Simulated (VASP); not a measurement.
# Nb (P6_3/mmc) in VASP: single point with PBE

Aim: the single point of Nb with PBE.

Program: VASP 6.6.1. These are calculated values, not measurements. Logs are shortened: lines on timing, memory, paths and dates and some standing lists are left out, and cuts for length are marked.

## Step 1: The cell of the first run

The structure is hexagonal, space group P6_3/mmc (No. 194). Conventional cell: a = 2.868 Å, b = 2.868 Å, c = 5.239 Å, α = 90.00°, β = 90.00°, γ = 120.00°. Within 3.8 Å of Nb (site symmetry -6m2) lie 12 Nb at 2.87 to 3.10 Å.

This isn't the form of Nb at room conditions, which is bcc.

## Step 2: Single point, PBE

INCAR reads:

```
SYSTEM = Nb
  ALGO = Normal
  EDIFF = 1E-6
  ENCUT = 500
  GGA = PE
  GGA_COMPAT = .FALSE.
  ISIF = 2
  ISMEAR = -1
  LASPH = .TRUE.
  LCHARG = .FALSE.
  LREAL = .FALSE.
  LWAVE = .FALSE.
  NBANDS = 20
  NELM = 120
  PREC = Accurate
  SIGMA = 0.05
```

KPOINTS reads:

```
k-points
0
G
  16 16 9
  0 0 0
```

POSCAR reads:

```
Nb
1.0
    2.8683794130      0.0000000000      0.0000000000
   -1.4341897065      2.4840894393      0.0000000000
    0.0000000000      0.0000000000      5.2394386741
Nb
2
Direct
    0.3333333333      0.6666666667      0.2500000000
    0.6666666667      0.3333333333      0.7500000000
```

Potentials or basis: VASP PAW PBE potentials, release 64 (Nb_sv).

Launch:

```console
$ cat potpaw_PBE.64/Nb_sv/POTCAR > POTCAR
$ mpirun -np 1 vasp_std > vasp.out
```

OUTCAR:

```text
SYSTEM = Nb
   EDIFF = 1E-6
   ENCUT = 500
   GGA = PE
   ISIF = 2
   ISMEAR = -1
   LASPH = .TRUE.
   LREAL = .FALSE.
   NELM = 120
   PREC = Accurate

 ion  position               nearest neighbor table
   1  0.333  0.667  0.250-
   2  0.667  0.333  0.750-

  LATTYP: Found a hexagonal cell.
 ALAT       =     2.8683794130
 C/A-ratio  =     1.8266198155

  Lattice vectors:

 A1 = (   2.8683794130,   0.0000000000,   0.0000000000)
 A2 = (  -1.4341897065,   2.4840894393,   0.0000000000)
 A3 = (   0.0000000000,   0.0000000000,   5.2394386741)

Analysis of symmetry for initial positions (statically):
=====================================================================
 Subroutine PRICEL returns:
 Original cell was already a primitive cell.

 Routine SETGRP: Setting up the symmetry group for a
 hexagonal supercell.

 Subroutine GETGRP returns: Found 24 space group operations
 (whereof 12 operations were pure point group operations)
 out of a pool of 24 trial point group operations.

The static configuration has the point symmetry D_3d.
 The point group associated with its full space group is D_6h.

Analysis of symmetry for dynamics (positions and initial velocities):
=====================================================================
 Subroutine PRICEL returns:
 Original cell was already a primitive cell.

 Routine SETGRP: Setting up the symmetry group for a
 hexagonal supercell.

 Subroutine GETGRP returns: Found 24 space group operations
 (whereof 12 operations were pure point group operations)
 out of a pool of 24 trial point group operations.

The dynamic configuration has the point symmetry D_3d.
 The point group associated with its full space group is D_6h.

 Subroutine INISYM returns: Found 24 space group operations
 (whereof 12 operations are pure point group operations),
 and found     1 'primitive' translations

----------------------------------------------------------------------------------------

                                     Primitive cell

  volume of cell :      37.3326

  direct lattice vectors                    reciprocal lattice vectors
     2.868379413  0.000000000  0.000000000     0.348628914  0.201280997  0.000000000
    -1.434189706  2.484089439  0.000000000     0.000000000  0.402561995  0.000000000
     0.000000000  0.000000000  5.239438674     0.000000000  0.000000000  0.190860140

  length of vectors
     2.868379413  2.868379413  5.239438674     0.402561995  0.402561995  0.190860140

  position of ions in fractional coordinates (direct lattice)
     0.333333333  0.666666667  0.250000000
     0.666666667  0.333333333  0.750000000

  ion indices of the primitive-cell ions
   primitive index   ion index
                 1           1
                 2           2

----------------------------------------------------------------------------------------

 KPOINTS: k-points

Automatic generation of k-mesh.
 Grid dimensions read from file:
 generate k-points for:   16   16    9

 Generating k-lattice:

  Cartesian coordinates                     Fractional coordinates (reciprocal lattice)
     0.021789307  0.012580062  0.000000000     0.062500000  0.000000000  0.000000000
     0.000000000  0.025160125  0.000000000     0.000000000  0.062500000  0.000000000
     0.000000000  0.000000000  0.021206682     0.000000000  0.000000000  0.111111111

  Length of vectors
     0.025160125  0.025160125  0.021206682

  Shift w.r.t. Gamma in fractional coordinates (k-lattice)
     0.000000000  0.000000000  0.000000000

 Subroutine IBZKPT returns following result:
 ===========================================

 Found    150 irreducible k-points:

 Following reciprocal coordinates:
            Coordinates               Weight
  0.000000  0.000000  0.000000      1.000000
  0.062500  0.000000  0.000000      6.000000
  0.125000  0.000000  0.000000      6.000000
  0.187500 -0.000000  0.000000      6.000000
  0.250000  0.000000  0.000000      6.000000
  0.312500  0.000000  0.000000      6.000000
[... 16 lines left out ...]
  0.187500  0.187500  0.000000      6.000000
  0.250000  0.187500  0.000000     12.000000
 [... further k-points ...]
   k-points           NKPTS =    150   k-points in BZ     NKDIM =    150   number of bands    NBANDS=     20
   number of dos      NEDOS =    301   number of ions     NIONS =      2
   total plane-waves  NPLWV =  23040
   dimension x,y,z NGX =    24 NGY =   24 NGZ =   40
   dimension x,y,z NGXF=    48 NGYF=   48 NGZF=   80
   ions per type =               2
   NGX,Y,Z   is equivalent  to a cutoff of  13.91, 13.91, 12.69 a.u.
   NGXF,Y,Z  is equivalent  to a cutoff of  27.82, 27.82, 25.38 a.u.
 SYSTEM =  Nb
   PREC   = accura    normal or accurate (medium, high low for compatibility)
   ISTART =      0    job   : 0-new  1-cont  2-samecut
   ICHARG =      2    charge: 1-file 2-atom 10-const
   ISPIN  =      1    spin polarized calculation?
   LNONCOLLINEAR =      F non collinear calculations
   LSORBIT =      F    spin-orbit coupling
   LASPH  =      T    aspherical Exc in radial PAW
   ENCUT  =  500.0 eV  36.75 Ry    6.06 a.u.   5.23  5.23  9.55*2*pi/ulx,y,z
   NELM   =    120;   NELMIN=  2; NELMDL= -5     # of ELM steps
   EDIFF  = 0.1E-05   stopping-criterion for ELM
   LREAL  =      F    real-space projection
   EDIFFG = 0.1E-04   stopping-criterion for IOM
   NSW    =      0    number of steps for IOM
   IBRION =     -1    ionic relax: 0-MD 1-quasi-New 2-CG
   NFREE  =      0    steps in history (QN), initial steepest desc. (CG)
   ISIF   =      2    stress and relaxation
   ISYM   =      2    0-nonsym 1-usesym 2-fastsym
   POTIM  = 0.5000    time-step for ionic-motion
   TEBEG  =    0.0;   TEEND  =   0.0 temperature during run
   PSTRESS=    0.0 pullay stress
   NELECT =      26.0000    total number of electrons
   NUPDOWN=      -1.0000    fix difference up-down
   EMIN   =  10.00;   EMAX   =-10.00  energy-range for DOS
   EFERMI =   0.00;   METHOD = LEGACY
   ISMEAR =    -1;   SIGMA  =   0.05  broadening in eV -4-tet -1-fermi 0-gaus
   EFERMI_NEDOS =   21; number of points for ismear=-14 and -15
   IALGO  =     38    algorithm
   IMIX   =      4    mixing-type and parameters
     AMIX     =   0.40;   BMIX     =  1.00
     AMIX_MAG =   1.60;   BMIX_MAG =  1.00
  volume/ion in A,a.u.               =      18.67       125.97
  Fermi-wavevector in a.u.,A,eV,Ry     =   1.451119  2.742218 28.650426  2.105747
  Thomas-Fermi vector in A             =   2.568653
   LORBIT       =      0    0 simple, 1 ext, 2 COOP (PROOUT), +10 PAW based schemes
   GGA     = PE    functional components
   LHFCALC =     F    Hartree Fock is set to
   AEXX    =    0.0000 exact exchange contribution
   IVDW    =     0    specifies the selected vdW correction
   LEPSILON=     F    determine dielectric tensor
   LRPA    =     F    only Hartree local field effects (RPA)
 non-spin polarized calculation
  energy-cutoff  :      500.00
  volume of cell :       37.33
 maximum number of plane-waves:       964
 NGX is ok and might be reduce to    24

 number of electron      26.0000001 magnetization

 Free energy of the ion-electron system (eV)
  ---------------------------------------------------
  ext. energy  EPLUGINS =         0.00000000
  ---------------------------------------------------
  free energy    TOTEN  =       -19.85654078 eV

  energy without entropy =      -19.83300438  energy(sigma->0) =      -19.84477258

 E-fermi :  11.0464     XC(G=0): -12.3003

 val. band max:       11.0409313308   @ k =   0.2500   0.2500   0.1111
 cond. band min:      11.0490543084   @ k =   0.3125   0.1250   0.1111
 fundamental gap:      0.0081229776
 Fermi energy:        11.0464227550

 k-point     1 :       0.0000    0.0000    0.0000
  band No.  band energies     occupation
      1     -43.7073      2.00000
      2     -43.5839      2.00000
      3     -20.1853      2.00000
      4     -19.2655      2.00000
      5     -19.0393      2.00000
      6     -19.0393      2.00000
[... 12 lines left out ...]
     19      15.2952      0.00000
     20      15.2952      0.00000

 k-point     2 :       0.0625    0.0000    0.0000
  band No.  band energies     occupation
      1     -43.6988      2.00000
      2     -43.5774      2.00000
      3     -20.1701      2.00000
      4     -19.2659      2.00000
      5     -19.0910      2.00000
      6     -19.0529      2.00000
[... 12 lines left out ...]
     19      15.3388      0.00000
     20      15.6683      0.00000

 k-point     3 :       0.1250    0.0000    0.0000
  band No.  band energies     occupation
      1     -43.6742      2.00000
      2     -43.5590      2.00000
      3     -20.1258      2.00000
      4     -19.2678      2.00000
      5     -19.2373      2.00000
      6     -19.1560      2.00000
[... 12 lines left out ...]
     19      15.4263      0.00000
     20      16.5018      0.00000

 k-point     4 :       0.1875   -0.0000    0.0000
  band No.  band energies     occupation
      1     -43.6370      2.00000
      2     -43.5315      2.00000
      3     -20.0567      2.00000
      4     -19.4536      2.00000
      5     -19.3690      2.00000
      6     -19.2732      2.00000
[... 12 lines left out ...]
     19      15.4965      0.00000
     20      17.4998      0.00000

 k-point     5 :       0.2500    0.0000    0.0000
  band No.  band energies     occupation
      1     -43.5919      2.00000
      2     -43.4996      2.00000
      3     -19.9693      2.00000
      4     -19.7045      2.00000
      5     -19.6118      2.00000
      6     -19.2848      2.00000
[... 12 lines left out ...]
     19      15.5260      0.00000
     20      18.5206      0.00000

 k-point     6 :       0.3125    0.0000    0.0000
  band No.  band energies     occupation
      1     -43.5454      2.00000
      2     -43.4686      2.00000
      3     -19.9505      2.00000
      4     -19.8726      2.00000
      5     -19.8467      2.00000
      6     -19.3051      2.00000
[... 12 lines left out ...]
     19      15.5212      0.00000
     20      19.4655      0.00000

 k-point     7 :       0.3750   -0.0000    0.0000
  band No.  band energies     occupation
      1     -43.5040      2.00000
      2     -43.4437      2.00000
      3     -20.1550      2.00000
      4     -20.0406      2.00000
      5     -19.7783      2.00000
      6     -19.3342      2.00000
[... 12 lines left out ...]
     19      15.6005      0.00000
     20      19.3640      0.00000
[... 277 lines left out ...]
 k-point    20 :       0.3125    0.1250    0.0000
  band No.  band energies     occupation
      1     -43.4919      2.00000
      2     -43.4369      2.00000
      3     -20.1199      2.00000
      4     -20.0213      2.00000
      5     -19.7497      2.00000
      6     -19.4248      2.00000
[... 12 lines left out ...]
     19      16.7254      0.00000
     20      20.0301      0.00000

 k-point    21 :       0.3750    0.1250    0.0000
  band No.  band energies     occupation
      1     -43.4640      2.00000
      2     -43.4236      2.00000
      3     -20.2364      2.00000
      4     -20.1202      2.00000
      5     -19.6747      2.00000
      6     -19.4750      2.00000
[... 12 lines left out ...]
     19      17.6918      0.00000
     20      19.9451      0.00000

 k-point    22 :       0.4375    0.1250    0.0000
  band No.  band energies     occupation
      1     -43.4534      2.00000
      2     -43.4197      2.00000
      3     -20.2770      2.00000
      4     -20.1547      2.00000
      5     -19.6427      2.00000
      6     -19.4925      2.00000
[... 12 lines left out ...]
     19      18.1555      0.00000
     20      19.4856      0.00000

 k-point    23 :       0.1875    0.1875    0.0000
  band No.  band energies     occupation
      1     -43.5345      2.00000
      2     -43.4616      2.00000
      3     -19.8722      2.00000
      4     -19.8592      2.00000
      5     -19.8496      2.00000
      6     -19.3590      2.00000
[... 12 lines left out ...]
     19      15.6211      0.00000
     20      19.7830      0.00000

 k-point    24 :       0.2500    0.1875    0.0000
  band No.  band energies     occupation
      1     -43.4960      2.00000
      2     -43.4389      2.00000
      3     -20.0242      2.00000
      4     -19.9702      2.00000
      5     -19.7604      2.00000
      6     -19.4672      2.00000
[... 12 lines left out ...]
     19      16.8043      0.00000
     20      20.3122      0.00000

 [... further k-points ...]

------------------------ aborting loop because EDIFF is reached ----------------------------------------

  FORCE on cell =-STRESS in cart. coord.  units (eV):
  Direction    XX          YY          ZZ          XY          YZ          ZX
  --------------------------------------------------------------------------------------
  -------------------------------------------------------------------------------------
  Total       -0.0815888     -0.0815888     -0.0772176      0.0000000      0.0000000      0.0000000
  in kB       -3.5014864     -3.5014864     -3.3138914      0.0000000      0.0000000      0.0000000
  external PRESSURE =      -3.4389547 kB  Pullay stress =       0.0000000 kB

 VOLUME and BASIS-vectors are now :
 -----------------------------------------------------------------------------
  energy-cutoff  :      500.00
  volume of cell :       37.33
      direct lattice vectors                 reciprocal lattice vectors
     2.868379413  0.000000000  0.000000000     0.348628914  0.201280997  0.000000000
    -1.434189706  2.484089439  0.000000000     0.000000000  0.402561995  0.000000000
     0.000000000  0.000000000  5.239438674     0.000000000  0.000000000  0.190860140

 POSITION                                       TOTAL-FORCE (eV/Angst)
 -----------------------------------------------------------------------------------
     -0.00000      1.65606      1.30986         0.000000     -0.000000      0.000000
      1.43419      0.82803      3.92958        -0.000000      0.000000      0.000000
 -----------------------------------------------------------------------------------
    total drift:                                0.000000     -0.000000      0.000000

  FREE ENERGIE OF THE ION-ELECTRON SYSTEM (eV)
  ---------------------------------------------------
  free  energy   TOTEN  =       -19.8565407797 eV

  energy  without entropy=      -19.8330043785  energy(sigma->0) =      -19.84477258
```

It took 1.7 min on 1 thread of Intel Xeon 8481C, shared host; peak memory 0.21 GiB.

Results:

- Free energy: -19.8565 eV
- Pressure: -0.3 GPa
- Band gap on the k mesh: zero (bands 13 and 14 overlap by 2.38 eV)

Levels at points of the mesh, in eV from the Fermi level:
```csv
k point,band 9,band 10,band 11,band 12,band 13,band 14,band 15,band 16,band 17,band 18
"(0.00, 0.00, 0.00)",-6.22,-3.90,-0.97,0.32,0.32,0.42,0.76,0.76,2.56,2.56
"(0.50, 0.00, 0.00)",-3.62,-3.29,-3.24,-0.53,0.26,0.37,0.73,4.42,5.46,5.66
```
